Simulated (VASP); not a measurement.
# Si (P6_3/mmc) in VASP: further runs

Runs on Si. Level: LDA. Tasks: single point, relaxation of cell and atoms.

Program: VASP 6.6.1. These are calculated values, not measurements. Logs are shortened: lines on timing, memory, paths and dates and some standing lists are left out, and cuts for length are marked.

## 1. The cell of the first run

The structure is hexagonal, space group P6_3/mmc (No. 194). Conventional cell: a = 2.294 Å, b = 2.294 Å, c = 3.916 Å, α = 90.00°, β = 90.00°, γ = 120.00°. Within 3.0 Å of Si (site symmetry -6m2) lie 12 Si at 2.29 to 2.36 Å.

This isn't the form of Si at room conditions, which is diamond.

## 2. Single point, LDA

File INCAR:

```
SYSTEM = Si
PREC = Accurate
ENCUT = 500
EDIFF = 1E-6
ISMEAR = 0
SIGMA = 0.1
LREAL = .False.
LASPH = .True.
NELM = 120
ALGO = Normal
ISIF = 2
LWAVE = .False.
LCHARG = .False.
GGA = CA
NBANDS = 11
GGA_COMPAT = .False.
```

File KPOINTS:

```
regular mesh
0
Gamma
  21 21 10
  0 0 0
```

File POSCAR:

```
Si
1.0
    2.2944981969      0.0000000000      0.0000000000
   -1.1472490984      1.9870937275      0.0000000000
    0.0000000000      0.0000000000      3.9157965049
Si
2
Direct
    0.3333333333      0.6666666667      0.2500000000
    0.6666666667      0.3333333333      0.7500000000
```

Potentials or basis: VASP PAW LDA potentials, release 64 (Si).

The run is started by

```bash
$ cat potpaw_LDA.64/Si/POTCAR > POTCAR
$ mpirun -np 1 vasp_std > vasp.out
```

OUTCAR:

```text
SYSTEM = Si
   PREC = Accurate
   ENCUT = 500
   EDIFF = 1E-6
   ISMEAR = 0
   LREAL = .False.
   LASPH = .True.
   NELM = 120
   ISIF = 2
   GGA = CA

 ion  position               nearest neighbor table
   1  0.333  0.667  0.250-   2 2.36   2 2.36   2 2.36   2 2.36   2 2.36   2 2.36
   2  0.667  0.333  0.750-   1 2.36   1 2.36   1 2.36   1 2.36   1 2.36   1 2.36

  LATTYP: Found a hexagonal cell.
 ALAT       =     2.2944981969
 C/A-ratio  =     1.7066025636

  Lattice vectors:

 A1 = (   2.2944981969,   0.0000000000,   0.0000000000)
 A2 = (  -1.1472490984,   1.9870937275,   0.0000000000)
 A3 = (   0.0000000000,   0.0000000000,   3.9157965049)

Analysis of symmetry for initial positions (statically):
=====================================================================
 Subroutine PRICEL returns:
 Original cell was already a primitive cell.

 Routine SETGRP: Setting up the symmetry group for a
 hexagonal supercell.

 Subroutine GETGRP returns: Found 24 space group operations
 (whereof 12 operations were pure point group operations)
 out of a pool of 24 trial point group operations.

The static configuration has the point symmetry D_3d.
 The point group associated with its full space group is D_6h.

Analysis of symmetry for dynamics (positions and initial velocities):
=====================================================================
 Subroutine PRICEL returns:
 Original cell was already a primitive cell.

 Routine SETGRP: Setting up the symmetry group for a
 hexagonal supercell.

 Subroutine GETGRP returns: Found 24 space group operations
 (whereof 12 operations were pure point group operations)
 out of a pool of 24 trial point group operations.

The dynamic configuration has the point symmetry D_3d.
 The point group associated with its full space group is D_6h.

 Subroutine INISYM returns: Found 24 space group operations
 (whereof 12 operations are pure point group operations),
 and found     1 'primitive' translations

----------------------------------------------------------------------------------------

                                     Primitive cell

  volume of cell :      17.8536

  direct lattice vectors                    reciprocal lattice vectors
     2.294498197  0.000000000  0.000000000     0.435825141  0.251623762  0.000000000
    -1.147249098  1.987093728  0.000000000     0.000000000  0.503247525  0.000000000
     0.000000000  0.000000000  3.915796505     0.000000000  0.000000000  0.255375886

  length of vectors
[... 91 lines left out ...]
   TEBEG  =    0.0;   TEEND  =   0.0 temperature during run
   PSTRESS=    0.0 pullay stress
   NELECT =       8.0000    total number of electrons
   NUPDOWN=      -1.0000    fix difference up-down
   EMIN   =  10.00;   EMAX   =-10.00  energy-range for DOS
   EFERMI =   0.00;   METHOD = LEGACY
   ISMEAR =     0;   SIGMA  =   0.10  broadening in eV -4-tet -1-fermi 0-gaus
   EFERMI_NEDOS =   21; number of points for ismear=-14 and -15
   IALGO  =     38    algorithm
   IMIX   =      4    mixing-type and parameters
     AMIX     =   0.40;   BMIX     =  1.00
     AMIX_MAG =   1.60;   BMIX_MAG =  1.00
  volume/ion in A,a.u.               =       8.93        60.24
  Fermi-wavevector in a.u.,A,eV,Ry     =   1.252745  2.367345 21.352584  1.569371
  Thomas-Fermi vector in A             =   2.386631
   LORBIT       =      0    0 simple, 1 ext, 2 COOP (PROOUT), +10 PAW based schemes
   GGA     = CA    functional components
   LHFCALC =     F    Hartree Fock is set to
   AEXX    =    0.0000 exact exchange contribution
   IVDW    =     0    specifies the selected vdW correction
   LEPSILON=     F    determine dielectric tensor
   LRPA    =     F    only Hartree local field effects (RPA)
 non-spin polarized calculation
 Gauss-broadening in eV      SIGMA  =   0.10
  energy-cutoff  :      500.00
  volume of cell :       17.85
 maximum number of plane-waves:       474
 NGX is ok and might be reduce to    18

 number of electron       8.0000000 magnetization

 Free energy of the ion-electron system (eV)
  ---------------------------------------------------
  ext. energy  EPLUGINS =         0.00000000
  ---------------------------------------------------
  free energy    TOTEN  =        -8.79334456 eV

  energy without entropy =       -8.79102007  energy(sigma->0) =       -8.79218232

 E-fermi :  17.7477     XC(G=0): -13.3214

 val. band max:       17.7404079970   @ k =   0.4286   0.0000   0.2000
 cond. band min:      17.8005653754   @ k =   0.1905   0.1429   0.4000
 fundamental gap:      0.0601573784
 Fermi energy:        17.7476784060

 k-point     1 :       0.0000    0.0000    0.0000
  band No.  band energies     occupation
      1      -1.6778      2.00000
      2       7.1284      2.00000
      3       7.8076      2.00000
      4      30.1871      0.00000
      5      30.6823      0.00000
      6      30.6823      0.00000
      7      31.0626      0.00000
      8      31.0626      0.00000
      9      34.1369      0.00000
     10      36.4246      0.00000
     11      37.3928      0.00000
[... 309 lines left out ...]
 k-point    24 :       0.1905    0.0952    0.0000
  band No.  band energies     occupation
      1       0.6201      2.00000
      2       9.2637      2.00000
      3       9.9074      2.00000
      4      18.8722      0.00000
      5      21.9004      0.00000
      6      26.8726      0.00000
      7      27.3990      0.00000
      8      30.3689      0.00000
      9      30.3996      0.00000
     10      31.5718      0.00000
     11      35.2052      0.00000

 [... further k-points ...]

------------------------ aborting loop because EDIFF is reached ----------------------------------------

  FORCE on cell =-STRESS in cart. coord.  units (eV):
  Direction    XX          YY          ZZ          XY          YZ          ZX
  --------------------------------------------------------------------------------------
  -------------------------------------------------------------------------------------
  Total       12.5585476     12.5585476     12.5763538      0.0000000      0.0000000      0.0000000
  in kB     1126.9997257   1126.9997258   1128.5976512      0.0000000      0.0000000      0.0000000
  external PRESSURE =    1127.5323676 kB  Pullay stress =       0.0000000 kB

 VOLUME and BASIS-vectors are now :
 -----------------------------------------------------------------------------
  energy-cutoff  :      500.00
  volume of cell :       17.85
      direct lattice vectors                 reciprocal lattice vectors
     2.294498197  0.000000000  0.000000000     0.435825141  0.251623762  0.000000000
    -1.147249098  1.987093728  0.000000000     0.000000000  0.503247525  0.000000000
     0.000000000  0.000000000  3.915796505     0.000000000  0.000000000  0.255375886

 POSITION                                       TOTAL-FORCE (eV/Angst)
 -----------------------------------------------------------------------------------
     -0.00000      1.32473      0.97895         0.000000      0.000000      0.000000
      1.14725      0.66236      2.93685        -0.000000     -0.000000      0.000000
 -----------------------------------------------------------------------------------
    total drift:                                0.000000     -0.000000     -0.000000

  FREE ENERGIE OF THE ION-ELECTRON SYSTEM (eV)
  ---------------------------------------------------
  free  energy   TOTEN  =        -8.7933445624 eV

  energy  without entropy=       -8.7910200684  energy(sigma->0) =       -8.79218232
```

stdout:

```text
POSCAR found type information on POSCAR Si
 POSCAR found :  1 types and       2 ions
 scaLAPACK will be used
 LDA part: xc-table for (Slater(with rela. corr.)+CA(PZ))
 , standard interpolation
 POSCAR, INCAR and KPOINTS ok, starting setup
 FFT: planning ... GRIDC
 FFT: planning ... GRID_SOFT
 FFT: planning ... GRID
 WAVECAR not read
 entering main loop
```

It took 64 s on 1 thread of Intel Xeon 8481C, shared host; peak memory 0.15 GiB.

Results:

```
Free energy            : -8.7933 eV
Pressure               : 112.8 GPa
Band gap on the k mesh : zero (bands 4 and 5 overlap by 15.95 eV)
```

Levels at points of the mesh, in eV from the Fermi level:
```tsv
k point	band 1	band 2	band 3	band 4	band 5	band 6	band 7	band 8	band 9
(0.00, 0.00, 0.00)	-19.43	-10.62	-9.94	12.44	12.93	12.93	13.31	13.31	16.39
(0.00, 0.00, 0.50)	-17.09	-17.09	0.53	0.53	13.93	13.93	13.93	13.93	16.63
```

Caveat: the cell stands under pressure.

## 3. Single point, LDA

This run uses another cell than the first one, of 10.64 Å³/atom.

INCAR: that of step 2 with these lines changed.

```diff
@@ -12,4 +12,5 @@
 LWAVE = .False.
-LCHARG = .False.
-GGA = CA
+LCHARG = .True.
+LELF = .True.
+LVHAR = .True.
 NBANDS = 11
```

File KPOINTS:

```
Automatic mesh
0
Gamma
  21 21 10
  0 0 0
```

File POSCAR:

```
Si
1.0
    2.4322654618      0.0000000000      0.0000000000
   -1.2161327309      2.1064036787      0.0000000000
    0.0000000000      0.0000000000      4.1536996625
Si
2
Direct
    0.3333333333      0.6666666667      0.2500000000
    0.6666666667      0.3333333333      0.7500000000
```

Potentials or basis: VASP PAW LDA potentials, release 64 (Si).

The run is started by

```bash
$ cat potpaw_LDA.64/Si/POTCAR > POTCAR
$ mpirun -np 1 vasp_std > vasp.out
```

Wall time 42 s (1 thread of Intel Xeon (Emerald Rapids), shared host); peak memory 0.15 GiB.

It converged, with:

```yaml
Free_energy: -10.3884 eV
Pressure: 45.2 GPa
Band_gap_on_the_k_mesh: zero (bands 4 and 5 overlap by 15.35 eV)
```

Stress tensor (GPa, compression positive):
```
45.13  0.00  0.00
 0.00 45.13  0.00
 0.00  0.00 45.26
```

Levels at points of the mesh, in eV from the Fermi level:
```tsv
k point	band 1	band 2	band 3	band 4	band 5	band 6	band 7	band 8	band 9
(0.00, 0.00, 0.00)	-17.50	-9.31	-9.29	11.56	11.56	11.71	11.94	11.94	13.73
(0.00, 0.00, 0.50)	-15.41	-15.41	0.46	0.46	12.91	12.91	12.91	12.91	14.08
```

Caveat: the cell stands under pressure.

(Continued in part 2 of 2.)

The gap in the log of VASP goes by the Fermi energy; the results here count the filled bands.